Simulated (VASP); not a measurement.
Ta3Si3N:

```
CELL_PARAMETERS angstrom
3.90691 2.18568 1.90370
-3.86410 2.19456 1.80515
0.02909 -4.45219 1.93983
ATOMIC_POSITIONS crystal
Ta 0.18151 0.57021 0.56325
Ta 0.54480 0.53701 0.15881
Ta 0.55700 0.17793 0.57064
Si 0.04814 0.71714 0.04898
Si 0.04339 0.03089 0.70984
Si 0.70443 0.03988 0.04499
N 0.17446 0.18065 0.15721
```

| Item | Value |
| --- | --- |
| Program | VASP 6.6.1 |
| Task | relaxation of cell and atoms |
| Functional | PBE |
| Potentials or basis | VASP PAW PBE potentials, release 64 (Ta_pv, Si, N) |
| Cutoff | 600 eV |
| k mesh | 6 × 6 × 6 |
| Occupations | gaussian, width 0.2 eV |
| Spin | no spin polarisation |

At the start: pressure 6.6 GPa; volume 13.88 Å³/atom.

Question: How do energy, volume and symmetry change on relaxing?

Answer: Over 16 steps the energy falls by 68.6 meV/atom and the volume is 14.20 Å³/atom (+2.3 %); space group P1 (No. 1, to 0.1 Å) before, R3m (No. 160, to 0.1 Å).

The path:
| step | energy change (eV) | largest force (eV/Å) | pressure (GPa) | volume (Å³) |
| --- | --- | --- | --- | --- |
| 1 | 0.0000 | 2.1979 | 6.61 | 97.16 |
| 2 | -0.1976 | 0.8447 | -10.90 | 105.37 |
| 3 | -0.3646 | 0.7236 | -4.96 | 101.82 |
| 4 | -0.4258 | 0.7769 | 3.79 | 97.67 |
| 5 | -0.4565 | 0.4413 | 0.35 | 99.13 |
| 6 | -0.4717 | 0.1430 | 0.22 | 99.24 |
| 7 | -0.4732 | 0.1708 | 0.19 | 99.29 |
| 8 | -0.4769 | 0.0975 | -0.30 | 99.53 |
| 9 | -0.4774 | 0.0859 | -0.54 | 99.66 |
| 10 | -0.4785 | 0.0811 | 0.60 | 99.13 |
| 11 | -0.4787 | 0.0636 | 0.25 | 99.29 |
| 12 | -0.4796 | 0.0491 | 0.03 | 99.40 |
| 13 | -0.4796 | 0.0535 | 0.00 | 99.42 |
| 14 | -0.4799 | 0.0295 | -0.03 | 99.44 |
| 15 | -0.4799 | 0.0284 | -0.04 | 99.46 |
| 16 | -0.4800 | 0.0142 | 0.09 | 99.41 |

Final structure:
```xyz
7
Lattice="3.8946 2.2486 1.8915 -3.8945 2.2481 1.8929 -0.0002 -4.4971 1.8919" Properties=species:S:1:pos:R:3 pbc="T T T"
Ta   -1.4912   -0.8618    2.4045
Ta   -0.0004    1.7204    2.4048
Ta    1.4910   -0.8604    2.4041
Si   -2.5654    1.4799    1.5221
Si    0.0003   -2.9608    1.5211
Si    2.5659    1.4813    1.5215
N    -0.0004    0.0005    1.0146
```

Run time: the PBE cell relaxation behind this (7 atoms in its input) needed 81 min of wall time on one MPI rank of Intel Xeon Platinum 8259CL (Skylake/Cascade Lake). Command: `mpirun -np 1 vasp_std > vasp.out`. The host was shared, so the time is rough.
